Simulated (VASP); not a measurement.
Wanted: the native input for a VASP 6.6.1 run.

- Task: single point
- Functional: PBE
- Potentials or basis: VASP PAW PBE potentials, release 64 (Ca_sv, S)
- Cutoff: 500 eV
- k mesh: 3 × 3 × 3
- Occupations: gaussian, width 0.01 eV
- Spin: no spin polarisation
- Dipole correction: no
- Further INCAR settings: ALGO = Normal; EDIFF = 1e-06; NBANDS = 15

The structure of CaS lies in POSCAR:

```
CaS
1.0
    0.0000000000      2.7992705300      2.7992705300
    2.7992705300      0.0000000000      2.7992705300
    2.7992705300      2.7992705300      0.0000000000
Ca S
1 1
Direct
    0.0000000000      0.0000000000      0.0000000000
    0.5000000000      0.5000000000      0.5000000000
```

The input as run:

INCAR

```
SYSTEM = CaS
  PREC = Accurate
  ENCUT = 500
  EDIFF = 1E-6
  ISMEAR = 0
  SIGMA = 0.01
  LREAL = .False.
  LASPH = .True.
  NELM = 120
  ALGO = Normal
  ISIF = 2
  LWAVE = .False.
  LCHARG = .True.
  GGA = PE
  LELF = .True.
  LVHAR = .True.
  NBANDS = 15
  GGA_COMPAT = .False.
```

KPOINTS

```
regular mesh
0
Gamma
  3 3 3
  0 0 0
```

Potentials or basis: VASP PAW PBE potentials, release 64 (Ca_sv, S).

Launch:

```console
$ cat potpaw_PBE.64/Ca_sv/POTCAR potpaw_PBE.64/S/POTCAR > POTCAR
$ mpirun -np 1 vasp_std > vasp.out
```

It gave:

* Pressure: 4.7 GPa
* Band gap on the k mesh: 2.56 eV, indirect (least direct gap 3.29 eV)

Caveat: the k points lie up to 0.65 Å⁻¹ apart.

Wall time 9.3 s on 1 thread of Intel(R) Xeon(R) Platinum 8375C CPU @ 2.90GHz (Ice Lake), on a shared host, peak memory 0.15 GiB.
